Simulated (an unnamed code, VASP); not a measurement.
# InSb: VASP beside the unnamed code

INCAR

```
PREC     = Accurate       # precision mode
ENCUT    = 400            # plane-wave cutoff, eV
EDIFF    = 1E-6           # SCF threshold, eV
ISMEAR   = 0              # smearing method
SIGMA    = 0.05           # smearing width, eV
LREAL    = F              # projectors in reciprocal space
LASPH    = T              # aspherical terms in the spheres
NELM     = 120            # most SCF steps
ALGO     = Normal         # electronic algorithm
ISIF     = 2              # what is computed and relaxed
LWAVE    = F              # write WAVECAR
LCHARG   = T              # write CHGCAR
LDIPOL   = T            
IDIPOL   = 3            
DIPOL    = 0.5 0.5 0.369
GGA      = PE             # functional
IVDW     = 12             # dispersion correction
LELF     = T              # ELF
LVHAR    = T            
LVACPOTAV= T            
NBANDS   = 26             # bands
GGA_COMPAT= F            
NELMDL   = -8
```

Contents of KPOINTS:

```
regular mesh
0
Gamma
  6 6 1
```

POSCAR

```
InSb
1.0
    4.6453219063      0.0000000000      0.0000000000
   -2.3226609532      4.0229667796      0.0000000000
    0.0000000000      0.0000000000     19.0491162848
In Sb
2 2
Direct
    0.3333333333      0.6666666667      0.2768925374
    0.2222222222      0.7777777778      0.5012892011
    0.6666666667      0.3333333333      0.2362314310
    0.5555555556      0.4444444444      0.4606280948
```

Input for the unnamed code:

```yaml
crystal:
  lattice:
    - [4.6453219063, 0.0, 0.0]
    - [-2.3226609532, 4.0229667796, 0.0]
    - [0.0, 0.0, 19.0491162848]
  atoms:
    - { symbol: In, position: [0.3333333333, 0.6666666667, 0.2768925374] }
    - { symbol: Sb, position: [0.6666666667, 0.3333333333, 0.236231431] }
    - { symbol: In, position: [0.2222222222, 0.7777777778, 0.5012892011] }
    - { symbol: Sb, position: [0.5555555556, 0.4444444444, 0.4606280948] }
basis:
  ecutwfc: 420
kpoints:
  mp_grid: { grid: [6, 6, 1] }
hamiltonian:
  xc: pbe
  pseudopotentials: { kind: paw, paw: { folder: soft_1 } }
  dispersion: d3bj
scf:
  occupations: { method: gaussian, width: 0.05 }
output:
  forces: true
  eigenvalues: true
efield:
  axis: 3
  dipole_correction: true
  ramp_width: 0.04
```

Alike in both runs: task single point; functional PBE; dispersion D3(BJ); k mesh 6 × 6 × 1; occupations gaussian, width 0.05 eV; no spin polarisation.

|  | VASP | unnamed code |
| --- | --- | --- |
| version | VASP 6.6.1 | unnamed code |
| potentials or method | VASP PAW PBE potentials, release 64 (In_d, Sb), cutoff 400 eV | scalar-relativistic, plane waves, PAW |
| valence electrons in the cell | 36 | 56 |

```tsv
	VASP	unnamed code	unnamed code less VASP
gap on the k mesh at the Fermi level (eV)	0.19	0.21	+0.019
least direct gap on the mesh (eV)	0.29	0.30	+0.011
rms of the force components (eV/Å)	0.146	0.143	-0.0026
```

VASP's potentials hold 36 valence electrons a cell and the unnamed code's 56, so a difference there can come from the potentials and not from the codes.

Spin-orbit coupling is off throughout.

Cost of the runs:

|  | VASP | unnamed code |
| --- | --- | --- |
| wall time | not given | 7.1 s |
| run on | 1 core | 1 thread |
| processor | Intel Xeon 8259CL | Intel Xeon Platinum 8559C (Emerald Rapids) |
| launch command | `mpirun -np 1 vasp_std > vasp.out` | `dft run input.yaml --threads 1 --pin off --max-ram 3072MiB --backend cpu --events-out ev --progress --plain --runs-dir out` |

Each run was timed once on a host shared with other jobs, which can slow it. A run may also have computed things that aren't shown. The unnamed code was a development build.
